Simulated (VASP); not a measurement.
The system is Zr.

```
Zr
1.0
    -2.80671    2.80671    1.53111
     2.80671   -2.80671    1.53111
     2.80671    2.80671   -1.53111
Zr
2
Direct
  0.00000 0.00000 0.00000
  0.75000 0.25000 0.50000
```

| Quantity | Value |
| --- | --- |
| Program | VASP 6.6.1 |
| Task | relaxation of cell and atoms |
| Functional | PBE |
| Potentials or basis | VASP PAW PBE potentials, release 64 (Zr_sv) |
| Cutoff | 500 eV |
| k mesh | 20 × 20 × 20 |
| Occupations | gaussian, width 0.1 eV |
| Spin | no spin polarisation |

At the start: pressure -1.7 GPa; volume 24.12 Å³/atom.

Q: Where does the relaxation end?

A: Over 5 steps the energy falls by 3.5 meV/atom and the volume is 23.58 Å³/atom (-2.2 %); space group I4_1/amd (No. 141, to 0.1 Å) before and after.

Step by step:
```csv
step,energy change (eV),largest force (eV/Å),pressure (GPa),volume (Å³)
1,0.0000,0.0000,-1.68,48.25
2,-0.0041,0.0000,1.17,46.50
3,-0.0062,0.0000,0.07,47.14
4,-0.0067,0.0000,0.04,47.15
5,-0.0070,0.0000,0.01,47.17
```

Final structure:
```
Zr
1.0
    -2.77246    2.77246    1.53415
     2.77246   -2.77246    1.53415
     2.77246    2.77246   -1.53415
Zr
2
Direct
  0.00000 0.00000 0.00000
  0.75000 0.25000 0.50000
```

The PBE cell relaxation behind this (2 atoms in its input) took 3.4 min (wall time) on 8 MPI ranks of AMD EPYC 7R13 (Zen 3). Launch command: `mpirun -np 8 vasp_std > vasp.out`. The host was shared with other jobs.
